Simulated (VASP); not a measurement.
# Al (Im-3m) in VASP: settings compared

The runs below take Al through electric field gradients, with PBEsol, r2SCAN.

Everything below comes from runs of VASP 6.6.1. Logs are shortened: lines on timing, memory, paths and dates and some standing lists are left out, and cuts for length are marked.

### Step 1. The cell of the first run

The structure is cubic, space group Im-3m (No. 229). The conventional cell has a = 3.278 Å, b = 3.278 Å, c = 3.278 Å, α = 90.00°, β = 90.00°, γ = 90.00°. Within 3.7 Å of Al (site symmetry m-3m) lie 14 Al at 2.84 to 3.28 Å.

### Step 2. Electric field gradients, PBEsol (functional pbesol, volume scaled by 1.04)

INCAR reads:

```
SYSTEM = Al
PREC = Accurate ; ENCUT = 520
EDIFF = 1E-8 ; ISMEAR = -1
SIGMA = 0.05 ; LREAL = .FALSE.
LASPH = .TRUE. ; NELM = 80
ALGO = Normal ; ISIF = 2
LWAVE = .FALSE. ; LCHARG = .FALSE.
GGA = PS ; LEFG = .TRUE.
NBANDS = 8
```

KPOINTS reads:

```
regular mesh
0
G
  19 19 19
  0 0 0
```

POSCAR reads:

```
Al
1.0
   -1.6390773633      1.6390773633      1.6390773633
    1.6390773633     -1.6390773633      1.6390773633
    1.6390773633      1.6390773633     -1.6390773633
Al
1
Direct
    0.0000000000      0.0000000000      0.0000000000
```

Potentials or basis: VASP PAW PBE potentials, release 64 (Al).

Started as:

```console
$ cat potpaw_PBE.64/Al/POTCAR > POTCAR
$ mpirun -np 1 vasp_std > vasp.out
```

OUTCAR:

```text
SYSTEM = Al
   PREC = Accurate
   ENCUT = 520
   EDIFF = 1E-8
   ISMEAR = -1
   LREAL = .FALSE.
   LASPH = .TRUE.
   NELM = 80
   ISIF = 2
   GGA = PS

 ion  position               nearest neighbor table
   1  0.000  0.000  0.000-

  LATTYP: Found a body centered cubic cell.
 ALAT       =     3.2781547266

  Lattice vectors:

 A1 = (  -1.6390773633,   1.6390773633,   1.6390773633)
 A2 = (   1.6390773633,  -1.6390773633,   1.6390773633)
 A3 = (   1.6390773633,   1.6390773633,  -1.6390773633)

Analysis of symmetry for initial positions (statically):
=====================================================================
 Subroutine PRICEL returns:
 Original cell was already a primitive cell.

 Routine SETGRP: Setting up the symmetry group for a
 body centered cubic supercell.

 Subroutine GETGRP returns: Found 48 space group operations
 (whereof 48 operations were pure point group operations)
 out of a pool of 48 trial point group operations.

The static configuration has the point symmetry O_h .

Analysis of symmetry for dynamics (positions and initial velocities):
=====================================================================
 Subroutine PRICEL returns:
 Original cell was already a primitive cell.

 Routine SETGRP: Setting up the symmetry group for a
 body centered cubic supercell.

 Subroutine GETGRP returns: Found 48 space group operations
 (whereof 48 operations were pure point group operations)
 out of a pool of 48 trial point group operations.

The dynamic configuration has the point symmetry O_h .

 Subroutine INISYM returns: Found 48 space group operations
 (whereof 48 operations are pure point group operations),
 and found     1 'primitive' translations

----------------------------------------------------------------------------------------

                                     Primitive cell

  volume of cell :      17.6140

  direct lattice vectors                    reciprocal lattice vectors
    -1.639077363  1.639077363  1.639077363     0.000000000  0.305049665  0.305049665
     1.639077363 -1.639077363  1.639077363     0.305049665  0.000000000  0.305049665
     1.639077363  1.639077363 -1.639077363     0.305049665  0.305049665  0.000000000

  length of vectors
     2.838965271  2.838965271  2.838965271     0.431405373  0.431405373  0.431405373

  position of ions in fractional coordinates (direct lattice)
     0.000000000  0.000000000  0.000000000

  ion indices of the primitive-cell ions
   primitive index   ion index
                 1           1

----------------------------------------------------------------------------------------

 KPOINTS: regular mesh

Automatic generation of k-mesh.
 Grid dimensions read from file:
 generate k-points for:   19   19   19

 Generating k-lattice:

  Cartesian coordinates                     Fractional coordinates (reciprocal lattice)
     0.000000000  0.016055246  0.016055246     0.052631579  0.000000000  0.000000000
     0.016055246  0.000000000  0.016055246     0.000000000  0.052631579  0.000000000
     0.016055246  0.016055246  0.000000000     0.000000000  0.000000000  0.052631579

  Length of vectors
     0.022705546  0.022705546  0.022705546

  Shift w.r.t. Gamma in fractional coordinates (k-lattice)
     0.000000000  0.000000000  0.000000000

 Subroutine IBZKPT returns following result:
 ===========================================

 Found    220 irreducible k-points:

 Following reciprocal coordinates:
            Coordinates               Weight
  0.000000  0.000000  0.000000      1.000000
  0.052632  0.000000  0.000000     12.000000
  0.105263  0.000000  0.000000     12.000000
  0.157895  0.000000  0.000000     12.000000
  0.210526  0.000000  0.000000     12.000000
  0.263158  0.000000  0.000000     12.000000
[... 16 lines left out ...]
  0.263158  0.105263  0.000000     48.000000
  0.315789  0.105263 -0.000000     48.000000
 [... further k-points ...]
   k-points           NKPTS =    220   k-points in BZ     NKDIM =    220   number of bands    NBANDS=      8
   number of dos      NEDOS =    301   number of ions     NIONS =      1
   total plane-waves  NPLWV =  13824
   dimension x,y,z NGX =    24 NGY =   24 NGZ =   24
   dimension x,y,z NGXF=    48 NGYF=   48 NGZF=   48
   ions per type =               1
   NGX,Y,Z   is equivalent  to a cutoff of  14.05, 14.05, 14.05 a.u.
   NGXF,Y,Z  is equivalent  to a cutoff of  28.11, 28.11, 28.11 a.u.
 SYSTEM =  Al
   PREC   = accura    normal or accurate (medium, high low for compatibility)
   ISTART =      0    job   : 0-new  1-cont  2-samecut
   ICHARG =      2    charge: 1-file 2-atom 10-const
   ISPIN  =      1    spin polarized calculation?
   LNONCOLLINEAR =      F non collinear calculations
   LSORBIT =      F    spin-orbit coupling
   LASPH  =      T    aspherical Exc in radial PAW
   ENCUT  =  520.0 eV  38.22 Ry    6.18 a.u.   5.28  5.28  5.28*2*pi/ulx,y,z
   NELM   =     80;   NELMIN=  2; NELMDL= -5     # of ELM steps
   EDIFF  = 0.1E-07   stopping-criterion for ELM
   LREAL  =      F    real-space projection
   EDIFFG = 0.1E-06   stopping-criterion for IOM
   NSW    =      0    number of steps for IOM
   IBRION =     -1    ionic relax: 0-MD 1-quasi-New 2-CG
   NFREE  =      0    steps in history (QN), initial steepest desc. (CG)
   ISIF   =      2    stress and relaxation
   ISYM   =      2    0-nonsym 1-usesym 2-fastsym
   POTIM  = 0.5000    time-step for ionic-motion
   TEBEG  =    0.0;   TEEND  =   0.0 temperature during run
   PSTRESS=    0.0 pullay stress
   NELECT =       3.0000    total number of electrons
   NUPDOWN=      -1.0000    fix difference up-down
   EMIN   =  10.00;   EMAX   =-10.00  energy-range for DOS
   EFERMI =   0.00;   METHOD = LEGACY
   ISMEAR =    -1;   SIGMA  =   0.05  broadening in eV -4-tet -1-fermi 0-gaus
   EFERMI_NEDOS =   21; number of points for ismear=-14 and -15
   IALGO  =     38    algorithm
   IMIX   =      4    mixing-type and parameters
     AMIX     =   0.40;   BMIX     =  1.00
     AMIX_MAG =   1.60;   BMIX_MAG =  1.00
  volume/ion in A,a.u.               =      17.61       118.87
  Fermi-wavevector in a.u.,A,eV,Ry     =   0.907463  1.714857 11.204260  0.823490
  Thomas-Fermi vector in A             =   2.031274
   LORBIT       =      0    0 simple, 1 ext, 2 COOP (PROOUT), +10 PAW based schemes
   GGA     = PS    functional components
   LHFCALC =     F    Hartree Fock is set to
   AEXX    =    0.0000 exact exchange contribution
   IVDW    =     0    specifies the selected vdW correction
   LEPSILON=     F    determine dielectric tensor
   LRPA    =     F    only Hartree local field effects (RPA)
 non-spin polarized calculation
  energy-cutoff  :      520.00
  volume of cell :       17.61
 maximum number of plane-waves:       486
 NGX is ok and might be reduce to    24
   NGX = 11   NGY = 11   NGZ = 11

 number of electron       3.0000000 magnetization

 Free energy of the ion-electron system (eV)
  ---------------------------------------------------
  ext. energy  EPLUGINS =         0.00000000
  ---------------------------------------------------
  free energy    TOTEN  =        -3.98349519 eV

  energy without entropy =       -3.97998368  energy(sigma->0) =       -3.98173944

 E-fermi :   7.2932     XC(G=0): -10.0246

 val. band max:        7.2878609589   @ k =  -0.4211  -0.4211   0.2105
 cond. band min:       7.3025435271   @ k =  -0.3684   0.4211   0.1579
 fundamental gap:      0.0146825682
 Fermi energy:         7.2932065709

 k-point     1 :       0.0000    0.0000    0.0000
  band No.  band energies     occupation
      1      -3.3954      2.00000
      2      20.1406      0.00000
      3      20.1406      0.00000
      4      20.1406      0.00000
      5      21.0368      0.00000
      6      21.0368      0.00000
      7      21.0368      0.00000
      8      23.0732      0.00000

 k-point     2 :       0.0526    0.0000    0.0000
  band No.  band energies     occupation
      1      -3.3191      2.00000
      2      18.9925      0.00000
      3      19.3774      0.00000
      4      19.8241      0.00000
      5      20.7788      0.00000
      6      21.6114      0.00000
      7      21.9277      0.00000
      8      22.3688      0.00000
[... 221 lines left out ...]
 k-point    23 :       0.2632    0.1053    0.0000
  band No.  band energies     occupation
      1      -0.4463      2.00000
      2       9.2310      0.00000
      3      13.1487      0.00000
      4      15.7031      0.00000
      5      18.9265      0.00000
      6      21.0243      0.00000
      7      23.3349      0.00000
      8      26.8968      0.00000

 k-point    24 :       0.3158    0.1053   -0.0000
  band No.  band energies     occupation
      1       0.5241      2.00000
      2       7.4592      0.06973
      3      12.7382      0.00000
      4      15.3125      0.00000
      5      18.5352      0.00000
      6      20.8377      0.00000
      7      24.0159      0.00000
      8      27.6873      0.00000

 [... further k-points ...]
[... 5 lines left out ...]
  --------------------------------------------------------------------------------------
  -------------------------------------------------------------------------------------
  Total       -0.4232742     -0.4232742     -0.4232742     -0.0000000     -0.0000000      0.0000000
  in kB      -38.5011771    -38.5011771    -38.5011771     -0.0000000     -0.0000000      0.0000000
  external PRESSURE =     -38.5011771 kB  Pullay stress =       0.0000000 kB

 VOLUME and BASIS-vectors are now :
 -----------------------------------------------------------------------------
  energy-cutoff  :      520.00
  volume of cell :       17.61
      direct lattice vectors                 reciprocal lattice vectors
    -1.639077363  1.639077363  1.639077363     0.000000000  0.305049665  0.305049665
     1.639077363 -1.639077363  1.639077363     0.305049665  0.000000000  0.305049665
     1.639077363  1.639077363 -1.639077363     0.305049665  0.305049665  0.000000000

 POSITION                                       TOTAL-FORCE (eV/Angst)
 -----------------------------------------------------------------------------------
      0.00000      0.00000      0.00000        -0.000000      0.000000     -0.000000
 -----------------------------------------------------------------------------------
    total drift:                                0.000000      0.000000      0.000000

  FREE ENERGIE OF THE ION-ELECTRON SYSTEM (eV)
  ---------------------------------------------------
  free  energy   TOTEN  =        -3.9834951911 eV

  energy  without entropy=       -3.9799836830  energy(sigma->0) =       -3.98173944

 Electric field gradients (V/A^2)
---------------------------------------------------------------------
 ion       V_xx      V_yy      V_zz      V_xy      V_xz      V_yz
---------------------------------------------------------------------
   1       0.000     0.000     0.000    -0.000    -0.000    -0.000
---------------------------------------------------------------------

 Electric field gradients after diagonalization (V/A^2)
 (convention: |V_zz| > |V_xx| > |V_yy|)
----------------------------------------------------------------------
 ion       V_xx      V_yy      V_zz     asymmetry (V_yy - V_xx)/ V_zz
----------------------------------------------------------------------
   1       0.000     0.000    -0.000       0.000
----------------------------------------------------------------------

           NMR quadrupolar parameters

 Cq : quadrupolar parameter    Cq=e*Q*V_zz/h
 eta: asymmetry parameters     (V_yy - V_xx)/ V_zz
 Q  : nuclear electric quadrupole moment in mb (millibarn)
----------------------------------------------------------------------
 ion       Cq(MHz)       eta       Q (mb)
----------------------------------------------------------------------
   1      -0.000       0.000       1.000
----------------------------------------------------------------------
```

It took 14 s on 1 thread of Intel Xeon Platinum 8488C (Sapphire Rapids), shared host; peak memory 0.14 GiB.

Results:

| Quantity | Value |
| --- | --- |
| Free energy | -3.9835 eV |
| Pressure | -3.9 GPa |

Levels at points of the mesh, in eV from the Fermi level:
```
           k point  band 1  band 2  band 3  band 4  band 5
(0.00, 0.00, 0.00)  -10.69   12.85   12.85   12.85   13.74
```

Caveat: the cell differs from its parent crystal (functional pbesol, volume scaled by 1.04); without QUAD_EFG the Cq values of the log hold for a quadrupole moment of 1 mb, not for the nuclei; the PAW data sets were made with another functional, which shifts forces and pressure a little.

### Step 3. Electric field gradients, r2SCAN

This run uses another cell than the first one, of 16.94 Å³/atom, 0.962 times its volume.

POSCAR reads:

```
Al
1.0
   -1.6177882346      1.6177882346      1.6177882346
    1.6177882346     -1.6177882346      1.6177882346
    1.6177882346      1.6177882346     -1.6177882346
Al
1
Direct
    0.0000000000      0.0000000000      0.0000000000
```

INCAR.step1 reads:

```
SYSTEM = Al
  PREC = Accurate
  ENCUT = 520
  ISMEAR = -1
  SIGMA = 0.05
  LREAL = .False.
  LASPH = .True.
  NELM = 100
  NBANDS = 8
  GGA = PE
  ALGO = Normal
  EDIFF = 1E-4
  LWAVE = .True.
  LCHARG = .False.
```

INCAR.step2 reads:

```
SYSTEM = Al
  PREC = Accurate
  ENCUT = 520
  EDIFF = 1E-8
  ISMEAR = -1
  SIGMA = 0.05
  LREAL = .False.
  LASPH = .True.
  NELM = 100
  ALGO = Normal
  ISIF = 2
  LWAVE = .False.
  LCHARG = .False.
  METAGGA = R2SCAN
  LMIXTAU = .True.
  LEFG = .True.
  NBANDS = 8
  ISTART = 1
```

KPOINTS reads:

```
Automatic mesh
0
Gamma
  19 19 19
  0 0 0
```

Potentials or basis: VASP PAW PBE potentials, release 64 (Al).

Started as:

```console
$ cat potpaw_PBE.64/Al/POTCAR > POTCAR
$ cp INCAR.step1 INCAR
$ mpirun -np 1 vasp_std > vasp.out
$ cp INCAR.step2 INCAR
$ mpirun -np 1 vasp_std > vasp.out
```

OUTCAR:

```text
SYSTEM = Al
   PREC = Accurate
   ENCUT = 520
   EDIFF = 1E-8
   ISMEAR = -1
   LREAL = .False.
   LASPH = .True.
   NELM = 100
   ISIF = 2
   METAGGA = R2SCAN
   ISTART = 1

 ion  position               nearest neighbor table
   1  0.000  0.000  0.000-

  LATTYP: Found a body centered cubic cell.
 ALAT       =     3.2355764692

  Lattice vectors:

 A1 = (  -1.6177882346,   1.6177882346,   1.6177882346)
 A2 = (   1.6177882346,  -1.6177882346,   1.6177882346)
 A3 = (   1.6177882346,   1.6177882346,  -1.6177882346)

Analysis of symmetry for initial positions (statically):
=====================================================================
 Subroutine PRICEL returns:
 Original cell was already a primitive cell.

 Routine SETGRP: Setting up the symmetry group for a
 body centered cubic supercell.

 Subroutine GETGRP returns: Found 48 space group operations
 (whereof 48 operations were pure point group operations)
[... 446 lines left out ...]
 -----------------------------------------------------------------------------
  energy-cutoff  :      520.00
  volume of cell :       16.94
      direct lattice vectors                 reciprocal lattice vectors
    -1.617788235  1.617788235  1.617788235     0.000000000  0.309063936  0.309063936
     1.617788235 -1.617788235  1.617788235     0.309063936  0.000000000  0.309063936
     1.617788235  1.617788235 -1.617788235     0.309063936  0.309063936  0.000000000

 POSITION                                       TOTAL-FORCE (eV/Angst)
 -----------------------------------------------------------------------------------
      0.00000      0.00000      0.00000        -0.000000      0.000000     -0.000000
 -----------------------------------------------------------------------------------
    total drift:                                0.000000      0.000000     -0.000000

  FREE ENERGIE OF THE ION-ELECTRON SYSTEM (eV)
  ---------------------------------------------------
  free  energy   TOTEN  =        -6.6168450793 eV

  energy  without entropy=       -6.6131091269  energy(sigma->0) =       -6.61497710

 Electric field gradients (V/A^2)
---------------------------------------------------------------------
 ion       V_xx      V_yy      V_zz      V_xy      V_xz      V_yz
---------------------------------------------------------------------
   1       0.000    -0.000    -0.000     0.000     0.000     0.000
---------------------------------------------------------------------

 Electric field gradients after diagonalization (V/A^2)
 (convention: |V_zz| > |V_xx| > |V_yy|)
----------------------------------------------------------------------
 ion       V_xx      V_yy      V_zz     asymmetry (V_yy - V_xx)/ V_zz
----------------------------------------------------------------------
   1      -0.000    -0.000     0.000       0.000
----------------------------------------------------------------------

           NMR quadrupolar parameters

 Cq : quadrupolar parameter    Cq=e*Q*V_zz/h
 eta: asymmetry parameters     (V_yy - V_xx)/ V_zz
 Q  : nuclear electric quadrupole moment in mb (millibarn)
----------------------------------------------------------------------
 ion       Cq(MHz)       eta       Q (mb)
----------------------------------------------------------------------
   1       0.000       0.000       1.000
----------------------------------------------------------------------
```

OSZICAR.step1:

```text
N       E                     dE             d eps       ncg     rms          rms(c)
DAV:   1    -0.233855453798E+01   -0.23386E+01   -0.83693E+02  3528   0.202E+02
DAV:   2    -0.366996371908E+01   -0.13314E+01   -0.12960E+01  4920   0.182E+01
DAV:   3    -0.367632688211E+01   -0.63632E-02   -0.63616E-02  4400   0.142E+00
DAV:   4    -0.367634628707E+01   -0.19405E-04   -0.19404E-04  5208   0.711E-02
DAV:   5    -0.367634635772E+01   -0.70657E-07   -0.70970E-07  4448   0.283E-03    0.120E+00
DAV:   6    -0.366240623940E+01    0.13940E-01   -0.20521E-03  3896   0.205E-01    0.694E-01
DAV:   7    -0.365270580997E+01    0.97004E-02   -0.60722E-03  3896   0.331E-01    0.136E-01
DAV:   8    -0.365269875739E+01    0.70526E-05   -0.20763E-05  4384   0.313E-02
   1 F= -.36526988E+01 E0= -.36509550E+01  d E =-.348754E-02
```

It took 78 s on 1 thread of Intel Xeon Platinum 8488C (Sapphire Rapids), shared host; peak memory 0.15 GiB.

Results:

```yaml
Free_energy: -6.6168 eV
Pressure: -3.5 GPa
```

Caveat: without QUAD_EFG the Cq values of the log hold for a quadrupole moment of 1 mb, not for the nuclei; the PAW data sets were made with another functional, which shifts forces and pressure a little.
